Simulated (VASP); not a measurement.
# Cs2KCdF6 (Fm-3m) in VASP: single point with PBE0

Aim: the single point of Cs2KCdF6 with PBE0.

Everything below comes from runs of VASP 6.6.1. Logs are shortened: lines on timing, memory, paths and dates and some standing lists are left out, and cuts for length are marked.

## 1. The cell of the first run

The structure is cubic, space group Fm-3m (No. 225). The conventional cell has a = 9.246 Å, b = 9.246 Å, c = 9.246 Å, α = 90.00°, β = 90.00°, γ = 90.00°. K (site symmetry m-3m) has 6 F at 2.64 Å within 3.5 Å. Within 2.6 Å of Cd (site symmetry m-3m) lie 6 F at 1.99 Å. F (site symmetry 4mm) has 1 Cd at 1.99 Å and 1 K at 2.64 Å within 2.7 Å. Within 4.3 Å of Cs (site symmetry -43m) lie 12 F at 3.29 Å and 4 K at 4.00 Å and 4 Cd at 4.00 Å.

## 2. Single point, PBE0

The input, POSCAR:

```
Cs2KCdF6
1.0
    0.0000000000      4.6231940000      4.6231940000
    4.6231940000      0.0000000000      4.6231940000
    4.6231940000      4.6231940000      0.0000000000
K Cd F Cs
1 1 6 2
Direct
    0.5000000000      0.5000000000      0.5000000000
    0.0000000000      0.0000000000      0.0000000000
    0.7850000000      0.2150000000      0.2150000000
    0.2150000000      0.7850000000      0.2150000000
    0.2150000000      0.7850000000      0.7850000000
    0.7850000000      0.2150000000      0.7850000000
    0.2150000000      0.2150000000      0.7850000000
    0.7850000000      0.7850000000      0.2150000000
    0.2500000000      0.2500000000      0.2500000000
    0.7500000000      0.7500000000      0.7500000000
```

The input, INCAR.step1:

```
PREC = Accurate
ENCUT = 640
EDIFF = 1E-5
ISMEAR = -1
SIGMA = 0.0132
LREAL = F
LASPH = T
NELM = 300
ALGO = All
ISIF = 2
LWAVE = T
LCHARG = F
NBANDS = 52
GGA = PE
GGA_COMPAT = F
ISEARCH = 1
KPAR = 2
```

The input, INCAR.step2:

```
PREC = Accurate
ENCUT = 640
EDIFF = 1E-6
ISMEAR = -1
SIGMA = 0.0132
LREAL = F
LASPH = T
NELM = 300
ALGO = All
ISIF = 2
LWAVE = F
LCHARG = F
GGA = PE
LHFCALC = T
AEXX = 0.25
PRECFOCK = Fast
NBANDS = 52
ISTART = 1
GGA_COMPAT = F
ISEARCH = 1
KPAR = 2
```

The input, KPOINTS:

```
Automatic mesh
0
Gamma
  2 2 2
```

Potentials or basis: VASP PAW PBE potentials, release 64 (K_sv, Cd, F, Cs_sv).

Launch:

```bash
$ cat potpaw_PBE.64/K_sv/POTCAR potpaw_PBE.64/Cd/POTCAR potpaw_PBE.64/F/POTCAR potpaw_PBE.64/Cs_sv/POTCAR > POTCAR
$ cp INCAR.step1 INCAR
$ mpirun -np 4 vasp_std > vasp.out
$ cp INCAR.step2 INCAR
$ mpirun -np 4 vasp_std > vasp.out
```

OUTCAR:

```text
PREC = Accurate
   ENCUT = 640
   EDIFF = 1E-6
   ISMEAR = -1
   LREAL = F
   LASPH = T
   NELM = 300
   ISIF = 2
   GGA = PE
   LHFCALC = T
   AEXX = 0.25
   PRECFOCK = Fast
   ISTART = 1

 ion  position               nearest neighbor table
   1  0.500  0.500  0.500-   3 2.64   4 2.64   5 2.64   6 2.64   7 2.64   8 2.64
   2  0.000  0.000  0.000-   3 1.99   4 1.99   5 1.99   6 1.99   7 1.99   8 1.99
   3  0.785  0.215  0.215-   2 1.99   1 2.64
   4  0.215  0.785  0.215-   2 1.99   1 2.64
   5  0.215  0.785  0.785-   2 1.99   1 2.64
   6  0.785  0.215  0.785-   2 1.99   1 2.64
   7  0.215  0.215  0.785-   2 1.99   1 2.64
   8  0.785  0.785  0.215-   2 1.99   1 2.64
   9  0.250  0.250  0.250-
  10  0.750  0.750  0.750-

  LATTYP: Found a face centered cubic cell.
 ALAT       =     9.2463880000

  Lattice vectors:

 A1 = (   0.0000000000,   4.6231940000,   4.6231940000)
 A2 = (   4.6231940000,   0.0000000000,   4.6231940000)
 A3 = (   4.6231940000,   4.6231940000,   0.0000000000)

Analysis of symmetry for initial positions (statically):
=====================================================================
 Subroutine PRICEL returns:
 Original cell was already a primitive cell.

 Routine SETGRP: Setting up the symmetry group for a
 face centered cubic supercell.

 Subroutine GETGRP returns: Found 48 space group operations
 (whereof 48 operations were pure point group operations)
 out of a pool of 48 trial point group operations.

The static configuration has the point symmetry O_h .

Analysis of symmetry for dynamics (positions and initial velocities):
=====================================================================
 Subroutine PRICEL returns:
 Original cell was already a primitive cell.

 Routine SETGRP: Setting up the symmetry group for a
 face centered cubic supercell.

 Subroutine GETGRP returns: Found 48 space group operations
 (whereof 48 operations were pure point group operations)
 out of a pool of 48 trial point group operations.

The dynamic configuration has the point symmetry O_h .

 Subroutine INISYM returns: Found 48 space group operations
 (whereof 48 operations are pure point group operations),
 and found     1 'primitive' translations

----------------------------------------------------------------------------------------

                                     Primitive cell

  volume of cell :     197.6316

  direct lattice vectors                    reciprocal lattice vectors
     0.000000000  4.623194000  4.623194000    -0.108150339  0.108150339  0.108150339
     4.623194000  0.000000000  4.623194000     0.108150339 -0.108150339  0.108150339
     4.623194000  4.623194000  0.000000000     0.108150339  0.108150339 -0.108150339

  length of vectors
     6.538183656  6.538183656  6.538183656     0.187321883  0.187321883  0.187321883

  position of ions in fractional coordinates (direct lattice)
     0.500000000  0.500000000  0.500000000
     0.000000000  0.000000000  0.000000000
     0.785000000  0.215000000  0.215000000
     0.215000000  0.785000000  0.215000000
     0.215000000  0.785000000  0.785000000
     0.785000000  0.215000000  0.785000000
     0.215000000  0.215000000  0.785000000
     0.785000000  0.785000000  0.215000000
     0.250000000  0.250000000  0.250000000
     0.750000000  0.750000000  0.750000000

  ion indices of the primitive-cell ions
   primitive index   ion index
                 1           1
                 2           2
                 3           3
                 4           4
                 5           5
                 6           6
                 7           7
                 8           8
                 9           9
                10          10

----------------------------------------------------------------------------------------

 KPOINTS: Automatic mesh

Automatic generation of k-mesh.
 Grid dimensions read from file:
 generate k-points for:    2    2    2

 Generating k-lattice:

  Cartesian coordinates                     Fractional coordinates (reciprocal lattice)
    -0.054075170  0.054075170  0.054075170     0.500000000  0.000000000  0.000000000
     0.054075170 -0.054075170  0.054075170     0.000000000  0.500000000  0.000000000
     0.054075170  0.054075170 -0.054075170     0.000000000  0.000000000  0.500000000

  Length of vectors
     0.093660941  0.093660941  0.093660941

  Shift w.r.t. Gamma in fractional coordinates (k-lattice)
     0.000000000  0.000000000  0.000000000

 Subroutine IBZKPT returns following result:
 ===========================================

 Found      3 irreducible k-points:

 Following reciprocal coordinates:
            Coordinates               Weight
  0.000000  0.000000  0.000000      1.000000
  0.500000  0.000000  0.000000      4.000000
  0.500000  0.500000  0.000000      3.000000
   k-points           NKPTS =      3   k-points in BZ     NKDIM =      8   number of bands    NBANDS=     52
   number of dos      NEDOS =    301   number of ions     NIONS =     10
   total plane-waves  NPLWV = 157464
   dimension x,y,z NGX =    54 NGY =   54 NGZ =   54
   dimension x,y,z NGXF=   108 NGYF=  108 NGZF=  108
   ions per type =               1   1   6   2
   NGX,Y,Z   is equivalent  to a cutoff of  13.73, 13.73, 13.73 a.u.
   NGXF,Y,Z  is equivalent  to a cutoff of  27.46, 27.46, 27.46 a.u.
 SYSTEM =  unknown system
   PREC   = accura    normal or accurate (medium, high low for compatibility)
   ISTART =      1    job   : 0-new  1-cont  2-samecut
   ICHARG =      0    charge: 1-file 2-atom 10-const
   ISPIN  =      1    spin polarized calculation?
   LNONCOLLINEAR =      F non collinear calculations
   LSORBIT =      F    spin-orbit coupling
   LASPH  =      T    aspherical Exc in radial PAW
   ENCUT  =  640.0 eV  47.04 Ry    6.86 a.u.  13.49 13.49 13.49*2*pi/ulx,y,z
   NELM   =    300;   NELMIN=  2; NELMDL=  0     # of ELM steps
   EDIFF  = 0.1E-05   stopping-criterion for ELM
   LREAL  =      F    real-space projection
   EDIFFG = 0.1E-04   stopping-criterion for IOM
   NSW    =      0    number of steps for IOM
   IBRION =     -1    ionic relax: 0-MD 1-quasi-New 2-CG
   NFREE  =      0    steps in history (QN), initial steepest desc. (CG)
   ISIF   =      2    stress and relaxation
   ISYM   =      3    0-nonsym 1-usesym 2-fastsym
   POTIM  = 0.5000    time-step for ionic-motion
   TEBEG  =    0.0;   TEEND  =   0.0 temperature during run
   PSTRESS=    0.0 pullay stress
   NELECT =      81.0000    total number of electrons
   NUPDOWN=      -1.0000    fix difference up-down
   EMIN   =  10.00;   EMAX   =-10.00  energy-range for DOS
   EFERMI =   0.00;   METHOD = LEGACY
   ISMEAR =    -1;   SIGMA  =   0.01  broadening in eV -4-tet -1-fermi 0-gaus
   EFERMI_NEDOS =   21; number of points for ismear=-14 and -15
   IALGO  =     58    algorithm
   IMIX   =      4    mixing-type and parameters
     AMIX     =   0.40;   BMIX     =  1.00
     AMIX_MAG =   1.60;   BMIX_MAG =  1.00
  volume/ion in A,a.u.               =      19.76       133.37
  Fermi-wavevector in a.u.,A,eV,Ry     =   1.216049  2.297999 20.119956  1.478775
  Thomas-Fermi vector in A             =   2.351416
   LORBIT       =      0    0 simple, 1 ext, 2 COOP (PROOUT), +10 PAW based schemes
   GGA     = PE    functional components
   LHFCALC =     T    Hartree Fock is set to
   PRECFOCK=fast      Normal, Fast or Accurate (Low or Medium for compatibility)
   ENCUT4O =  -1.0   cutoff for four orbital integrals eV
   NKREDX  =     1    reduce k-point grid by
   NKREDY  =     1    reduce k-point grid by
   NKREDZ  =     1    reduce k-point grid by
   AEXX    =    0.2500 exact exchange contribution
   HFSCREEN=    0.0000 screening length (either q_TF or 0.3 A-1)
   HFSCREENC=   0.0000 screening length for correlation (either q_TF or 0.3 A-1)
   ENCUTFOCK=  -1.0 apply spherical cutoff to Coloumb kernel
   IVDW    =     0    specifies the selected vdW correction
   LEPSILON=     F    determine dielectric tensor
   LRPA    =     F    only Hartree local field effects (RPA)
 non-spin polarized calculation
  energy-cutoff  :      640.00
  volume of cell :      197.63
 maximum number of plane-waves:      7343
 NGX is ok and might be reduce to    54
   NGX = 27   NGY = 27   NGZ = 27

 number of electron      80.9999995 magnetization

 Free energy of the ion-electron system (eV)
  ---------------------------------------------------
  ext. energy  EPLUGINS =         0.00000000
  ---------------------------------------------------
  free energy    TOTEN  =       -48.50554144 eV

  energy without entropy =      -48.50554144  energy(sigma->0) =      -48.50554144

 E-fermi :  -1.9626     XC(G=0):  -6.8759

 val. band max:       -2.4411411867   @ k =   0.0000   0.0000   0.0000
 cond. band min:      -1.5441601602   @ k =   0.5000   0.0000   0.0000
 fundamental gap:      0.8969810265
 Fermi energy:        -1.9625565339

 k-point     1 :       0.0000    0.0000    0.0000
  band No.  band energies     occupation
      1     -31.7931      2.00000
      2     -26.0161      2.00000
      3     -25.8129      2.00000
      4     -25.5372      2.00000
      5     -25.4007      2.00000
      6     -25.0941      2.00000
[... 44 lines left out ...]
     51      10.8486      0.00000
     52      11.1523      0.00000

 k-point     2 :       0.5000    0.0000    0.0000
  band No.  band energies     occupation
      1     -31.7928      2.00000
      2     -26.0142      2.00000
      3     -25.8053      2.00000
      4     -25.5442      2.00000
      5     -25.3933      2.00000
      6     -25.1033      2.00000
[... 44 lines left out ...]
     51       8.8678      0.00000
     52       9.0538      0.00000

 k-point     3 :       0.5000    0.5000    0.0000
  band No.  band energies     occupation
      1     -31.7927      2.00000
      2     -25.9964      2.00000
      3     -25.8251      2.00000
      4     -25.5334      2.00000
      5     -25.4035      2.00000
      6     -25.0890      2.00000
[... 44 lines left out ...]
     51       9.5543      0.00000
     52      10.3314      0.00000

------------------------ aborting loop because EDIFF is reached ----------------------------------------

  FORCE on cell =-STRESS in cart. coord.  units (eV):
  Direction    XX          YY          ZZ          XY          YZ          ZX
  --------------------------------------------------------------------------------------
  -------------------------------------------------------------------------------------
  Total        8.6145889      8.6145889      8.6145889      0.0000000     -0.0000000      0.0000000
  in kB       69.8375171     69.8375171     69.8375171      0.0000000     -0.0000000      0.0000000
  external PRESSURE =      69.8375171 kB  Pullay stress =       0.0000000 kB

 VOLUME and BASIS-vectors are now :
 -----------------------------------------------------------------------------
  energy-cutoff  :      640.00
  volume of cell :      197.63
      direct lattice vectors                 reciprocal lattice vectors
     0.000000000  4.623194000  4.623194000    -0.108150339  0.108150339  0.108150339
     4.623194000  0.000000000  4.623194000     0.108150339 -0.108150339  0.108150339
     4.623194000  4.623194000  0.000000000     0.108150339  0.108150339 -0.108150339

 POSITION                                       TOTAL-FORCE (eV/Angst)
 -----------------------------------------------------------------------------------
      4.62319      4.62319      4.62319         0.000000     -0.000000     -0.000000
      0.00000      0.00000      0.00000         0.000000     -0.000000     -0.000000
      1.98797      4.62319      4.62319         2.675911     -0.000000     -0.000000
      4.62319      1.98797      4.62319         0.000000      2.675911     -0.000000
      7.25841      4.62319      4.62319        -2.675911     -0.000000     -0.000000
      4.62319      7.25841      4.62319         0.000000     -2.675911     -0.000000
      4.62319      4.62319      1.98797         0.000000      0.000000      2.675911
      4.62319      4.62319      7.25841         0.000000     -0.000000     -2.675911
      2.31160      2.31160      2.31160         0.000000     -0.000000     -0.000000
      6.93479      6.93479      6.93479         0.000000     -0.000000      0.000000
 -----------------------------------------------------------------------------------
    total drift:                                0.000200      0.000104      0.000359

  FREE ENERGIE OF THE ION-ELECTRON SYSTEM (eV)
  ---------------------------------------------------
  free  energy   TOTEN  =       -48.5055414361 eV

  energy  without entropy=      -48.5055414361  energy(sigma->0) =      -48.50554144
```

It took 41 min on 4 MPI ranks of Intel Xeon Platinum 8259CL at 2.50GHz (Skylake/Cascade Lake), shared host; peak memory 0.37 GiB.

Results:

* Free energy: -48.5055 eV
* Pressure: 7.0 GPa
* Largest force: 2.676 eV/Å
* Band gap on the k mesh: zero (an odd number of electrons rules out a gap without spin polarisation)

Forces in eV/Å, atoms in the order of the input:
```
K    0.000  0.000  0.000
Cd   0.000  0.000  0.000
F    2.676  0.000  0.000
F    0.000  2.676  0.000
F   -2.676  0.000  0.000
F    0.000 -2.676  0.000
F    0.000  0.000  2.676
F    0.000  0.000 -2.676
Cs   0.000  0.000  0.000
Cs   0.000  0.000  0.000
```

Levels at points of the mesh, in eV from the Fermi level:
```csv
k point,band 37,band 38,band 39,band 40,band 41,band 42,band 43,band 44,band 45,band 46
"(0.00, 0.00, 0.00)",-2.54,-2.27,-2.25,-0.71,-0.48,6.93,8.49,8.52,9.19,9.24
"(0.50, 0.00, 0.00)",-2.57,-2.44,-2.28,-0.64,0.42,8.80,8.94,9.84,9.84,9.93
"(0.50, 0.50, 0.00)",-2.67,-2.52,-2.35,-0.85,-0.48,8.75,9.00,9.20,9.38,9.96
```

Caveat: the k points lie up to 0.59 Å⁻¹ apart, too coarse for converged energies and pressures of a metal; the PAW data sets were made with another functional, which shifts forces and pressure a little; spin-orbit coupling is left out, which moves the levels of the heavy elements; an odd number of electrons without spin polarisation forces a metal; a magnetic or distorted state may lie lower.

The gap in the log of VASP goes by the Fermi energy; the results here count the filled bands.